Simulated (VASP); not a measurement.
# W (Im-3m) in VASP: single point with PBE

Aim: the single point of W with PBE.

Everything below comes from runs of VASP 6.6.1. Logs are shortened: lines on timing, memory, paths and dates and some standing lists are left out, and cuts for length are marked.

## (1) The cell of the first run

It takes space group Im-3m (No. 229, cubic). The conventional cell has a = 3.184 Å, b = 3.184 Å, c = 3.184 Å, α = 90.00°, β = 90.00°, γ = 90.00°. Within 3.6 Å of W (site symmetry m-3m) lie 14 W at 2.76 to 3.18 Å.

## (2) Single point, PBE, non-collinear spin, zero start, spin-orbit coupling

The input, INCAR:

```
SYSTEM = W
  PREC = Accurate
  ENCUT = 500
  EDIFF = 1E-6
  ISMEAR = -1
  SIGMA = 0.1
  LREAL = .FALSE.
  LASPH = .TRUE.
  NELM = 200
  ALGO = Normal
  ISIF = 2
  LWAVE = .FALSE.
  LCHARG = .TRUE.
  LNONCOLLINEAR = .TRUE.
  MAGMOM = 0 0 0
  LORBIT = 11
  LSORBIT = .TRUE.
  GGA_COMPAT = .FALSE.
  LORBMOM = .TRUE.
  LMAXMIX = 4
  GGA = PE
  LVHAR = .TRUE.
  NBANDS = 25
```

The input, KPOINTS:

```
regular mesh
0
G
  14 14 14
  0 0 0
```

The input, POSCAR:

```
W
1.0
   -1.5921723370      1.5921723370      1.5921723370
    1.5921723370     -1.5921723370      1.5921723370
    1.5921723370      1.5921723370     -1.5921723370
W
1
Direct
    0.0000000000      0.0000000000      0.0000000000
```

Potentials or basis: VASP PAW PBE potentials, release 64 (W_sv).

On the command line:

```
$ cat potpaw_PBE.64/W_sv/POTCAR > POTCAR
$ mpirun -np 1 vasp_ncl > vasp.out
```

OUTCAR:

```text
SYSTEM = W
   PREC = Accurate
   ENCUT = 500
   EDIFF = 1E-6
   ISMEAR = -1
   LREAL = .FALSE.
   LASPH = .TRUE.
   NELM = 200
   ISIF = 2
   LNONCOLLINEAR = .TRUE.
   LORBIT = 11
   LSORBIT = .TRUE.
   GGA = PE

 ion  position               nearest neighbor table
   1  0.000  0.000  0.000-

  LATTYP: Found a body centered cubic cell.
 ALAT       =     3.1843446740

  Lattice vectors:

 A1 = (  -1.5921723370,   1.5921723370,   1.5921723370)
 A2 = (   1.5921723370,  -1.5921723370,   1.5921723370)
 A3 = (   1.5921723370,   1.5921723370,  -1.5921723370)

Analysis of symmetry for initial positions (statically):
=====================================================================
 Subroutine PRICEL returns:
 Original cell was already a primitive cell.

 Routine SETGRP: Setting up the symmetry group for a
 body centered cubic supercell.

 Subroutine GETGRP returns: Found 48 space group operations
 (whereof 48 operations were pure point group operations)
 out of a pool of 48 trial point group operations.

The static configuration has the point symmetry O_h .

Analysis of symmetry for dynamics (positions and initial velocities):
=====================================================================
 Subroutine PRICEL returns:
 Original cell was already a primitive cell.

 Routine SETGRP: Setting up the symmetry group for a
 body centered cubic supercell.

 Subroutine GETGRP returns: Found 48 space group operations
 (whereof 48 operations were pure point group operations)
 out of a pool of 48 trial point group operations.

The dynamic configuration has the point symmetry O_h .

Analysis of structural, dynamic, and magnetic symmetry:
=====================================================================
 Subroutine PRICEL returns:
 Original cell was already a primitive cell.

 Routine SETGRP: Setting up the symmetry group for a
 body centered cubic supercell.

 Subroutine GETGRP returns: Found 48 space group operations
 (whereof 48 operations were pure point group operations)
 out of a pool of 48 trial point group operations.

The overall configuration has the point symmetry O_h .

 Subroutine INISYM returns: Found 48 space group operations
 (whereof 48 operations are pure point group operations),
 and found     1 'primitive' translations

----------------------------------------------------------------------------------------

                                     Primitive cell

  volume of cell :      16.1447

  direct lattice vectors                    reciprocal lattice vectors
    -1.592172337  1.592172337  1.592172337     0.000000000  0.314036357  0.314036357
     1.592172337 -1.592172337  1.592172337     0.314036357  0.000000000  0.314036357
     1.592172337  1.592172337 -1.592172337     0.314036357  0.314036357  0.000000000

  length of vectors
     2.757723382  2.757723382  2.757723382     0.444114475  0.444114475  0.444114475

  position of ions in fractional coordinates (direct lattice)
     0.000000000  0.000000000  0.000000000

  ion indices of the primitive-cell ions
   primitive index   ion index
                 1           1

----------------------------------------------------------------------------------------

 KPOINTS: regular mesh

Automatic generation of k-mesh.
 Grid dimensions read from file:
 generate k-points for:   14   14   14

 Generating k-lattice:

  Cartesian coordinates                     Fractional coordinates (reciprocal lattice)
     0.000000000  0.022431168  0.022431168     0.071428571  0.000000000  0.000000000
     0.022431168  0.000000000  0.022431168     0.000000000  0.071428571  0.000000000
     0.022431168  0.022431168  0.000000000     0.000000000  0.000000000  0.071428571
[... 49 lines left out ...]
   ISTART =      0    job   : 0-new  1-cont  2-samecut
   ICHARG =      2    charge: 1-file 2-atom 10-const
   ISPIN  =      1    spin polarized calculation?
   LNONCOLLINEAR =      T non collinear calculations
   LSORBIT =      T    spin-orbit coupling
   LASPH  =      T    aspherical Exc in radial PAW
   ENCUT  =  500.0 eV  36.75 Ry    6.06 a.u.   5.03  5.03  5.03*2*pi/ulx,y,z
   NELM   =    200;   NELMIN=  2; NELMDL= -5     # of ELM steps
   EDIFF  = 0.1E-05   stopping-criterion for ELM
   LREAL  =      F    real-space projection
   EDIFFG = 0.1E-04   stopping-criterion for IOM
   NSW    =      0    number of steps for IOM
   IBRION =     -1    ionic relax: 0-MD 1-quasi-New 2-CG
   NFREE  =      0    steps in history (QN), initial steepest desc. (CG)
   ISIF   =      2    stress and relaxation
   ISYM   =      2    0-nonsym 1-usesym 2-fastsym
   POTIM  = 0.5000    time-step for ionic-motion
   TEBEG  =    0.0;   TEEND  =   0.0 temperature during run
   PSTRESS=    0.0 pullay stress
   NELECT =      14.0000    total number of electrons
   NUPDOWN=      -1.0000    fix difference up-down
   EMIN   =  10.00;   EMAX   =-10.00  energy-range for DOS
   EFERMI =   0.00;   METHOD = LEGACY
   ISMEAR =    -1;   SIGMA  =   0.10  broadening in eV -4-tet -1-fermi 0-gaus
   EFERMI_NEDOS =   21; number of points for ismear=-14 and -15
   IALGO  =     38    algorithm
   IMIX   =      4    mixing-type and parameters
     AMIX     =   0.40;   BMIX     =  1.00
     AMIX_MAG =   1.60;   BMIX_MAG =  1.00
  volume/ion in A,a.u.               =      16.14       108.95
  Fermi-wavevector in a.u.,A,eV,Ry     =   1.561136  2.950119 33.159384  2.437146
  Thomas-Fermi vector in A             =   2.664246
   LORBIT       =     11    0 simple, 1 ext, 2 COOP (PROOUT), +10 PAW based schemes
   GGA     = PE    functional components
   LHFCALC =     F    Hartree Fock is set to
   AEXX    =    0.0000 exact exchange contribution
   IVDW    =     0    specifies the selected vdW correction
   LEPSILON=     F    determine dielectric tensor
   LRPA    =     F    only Hartree local field effects (RPA)
  energy-cutoff  :      500.00
  volume of cell :       16.14
 maximum number of plane-waves:       844
   NGX =  9   NGY =  9   NGZ =  9

 number of electron      14.0000000 magnetization       0.0000000      0.0000000      0.0000000

 number of electron      14.0000000 magnetization       0.0000000     -0.0000000      0.0000000

 number of electron      14.0000000 magnetization      -0.0000000      0.0000000     -0.0000000

 Free energy of the ion-electron system (eV)
  ---------------------------------------------------
  ext. energy  EPLUGINS =         0.00000000
  ---------------------------------------------------
  free energy    TOTEN  =       -13.78041929 eV

  energy without entropy =      -13.76194145  energy(sigma->0) =      -13.77118037

 E-fermi :  11.2118     XC(G=0): -13.5359

 val. band max:       11.2035612940   @ k =  -0.4286   0.5000   0.2857
 cond. band min:      11.2156231394   @ k =   0.4286   0.0714   0.0000
 fundamental gap:      0.0120618454
 Fermi energy:        11.2117773838

 k-point     1 :       0.0000    0.0000    0.0000
  band No.  band energies     occupation
      1     -63.0323      1.00000
      2     -63.0323      1.00000
      3     -32.7185      1.00000
      4     -32.7185      1.00000
      5     -23.7181      1.00000
      6     -23.7181      1.00000
[... 661 lines left out ...]
     24      23.2318      0.00000
     25      28.1617      0.00000

 [... further k-points ...]

------------------------ aborting loop because EDIFF is reached ----------------------------------------

  FORCE on cell =-STRESS in cart. coord.  units (eV):
  Direction    XX          YY          ZZ          XY          YZ          ZX
  --------------------------------------------------------------------------------------
  -------------------------------------------------------------------------------------
  Total        0.1411544      0.1411544      0.1411544      0.0000000      0.0000000     -0.0000000
  in kB       14.0079614     14.0079614     14.0079614      0.0000000      0.0000000     -0.0000000
  external PRESSURE =      14.0079614 kB  Pullay stress =       0.0000000 kB

 VOLUME and BASIS-vectors are now :
 -----------------------------------------------------------------------------
  energy-cutoff  :      500.00
  volume of cell :       16.14
      direct lattice vectors                 reciprocal lattice vectors
    -1.592172337  1.592172337  1.592172337     0.000000000  0.314036357  0.314036357
     1.592172337 -1.592172337  1.592172337     0.314036357  0.000000000  0.314036357
     1.592172337  1.592172337 -1.592172337     0.314036357  0.314036357  0.000000000

 POSITION                                       TOTAL-FORCE (eV/Angst)
 -----------------------------------------------------------------------------------
      0.00000      0.00000      0.00000         0.000000      0.000000      0.000000
 -----------------------------------------------------------------------------------
    total drift:                                0.000000     -0.000000      0.000000

  FREE ENERGIE OF THE ION-ELECTRON SYSTEM (eV)
  ---------------------------------------------------
  free  energy   TOTEN  =       -13.7804192916 eV

  energy  without entropy=      -13.7619414517  energy(sigma->0) =      -13.77118037

 orbital moment (x)

 # of ion     p       d       tot
 ----------------------------------------
  1        -0.000   0.000   0.000
 ----------------------------------------
           -0.000   0.000   0.000

 orbital moment (y)

 # of ion     p       d       tot
 ----------------------------------------
  1        -0.000   0.000   0.000
 ----------------------------------------
           -0.000   0.000   0.000

 orbital moment (z)

 # of ion     p       d       tot
 ----------------------------------------
  1         0.000   0.000   0.000
 ----------------------------------------
            0.000   0.000   0.000

 Spin-Orbit-Coupling matrix elements

 Ion:    1  E_soc:     -1.6329877
 l=   1
     0.0000000    -0.2285404    -0.2285404
    -0.2285404     0.0000000    -0.2285404
    -0.2285404    -0.2285404     0.0000000
 l=   2
     0.0000000    -0.0113786     0.0000000    -0.0113786    -0.0322456
    -0.0113786     0.0000000    -0.0241842    -0.0113786    -0.0080614
     0.0000000    -0.0241842     0.0000000    -0.0241842     0.0000000
    -0.0113786    -0.0113786    -0.0241842     0.0000000    -0.0080614
    -0.0322456    -0.0080614     0.0000000    -0.0080614     0.0000000
 l=   3
     0.0000000     0.0000000     0.0000000     0.0000000     0.0000000     0.0000000     0.0000000
     0.0000000     0.0000000     0.0000000     0.0000000     0.0000000     0.0000000     0.0000000
     0.0000000     0.0000000     0.0000000     0.0000000     0.0000000     0.0000000     0.0000000
     0.0000000     0.0000000     0.0000000     0.0000000     0.0000000     0.0000000     0.0000000
     0.0000000     0.0000000     0.0000000     0.0000000     0.0000000     0.0000000     0.0000000
     0.0000000     0.0000000     0.0000000     0.0000000     0.0000000     0.0000000     0.0000000
     0.0000000     0.0000000     0.0000000     0.0000000     0.0000000     0.0000000     0.0000000

 total charge

# of ion       s       p       d       tot
------------------------------------------
    1        2.397   6.337   3.334  12.068

 magnetization (x)

# of ion       s       p       d       tot
------------------------------------------
    1       -0.000   0.000  -0.000  -0.000

 magnetization (y)

# of ion       s       p       d       tot
------------------------------------------
    1        0.000   0.000  -0.000   0.000

 magnetization (z)

# of ion       s       p       d       tot
------------------------------------------
    1        0.000  -0.000   0.000   0.000
```

Wall time 53 s (1 thread of Intel Xeon 8481C, shared host); peak memory 0.2 GiB.

Results:

```
Free energy                                           : -13.7804 eV
Pressure                                              : 1.4 GPa
Net moment                                            : 0.00 μB per cell
Valence electrons inside the program's atomic spheres : W 12.07
```

Moments on the atoms (μB; x, y, z):
```
W   0.00 0.00 0.00
```
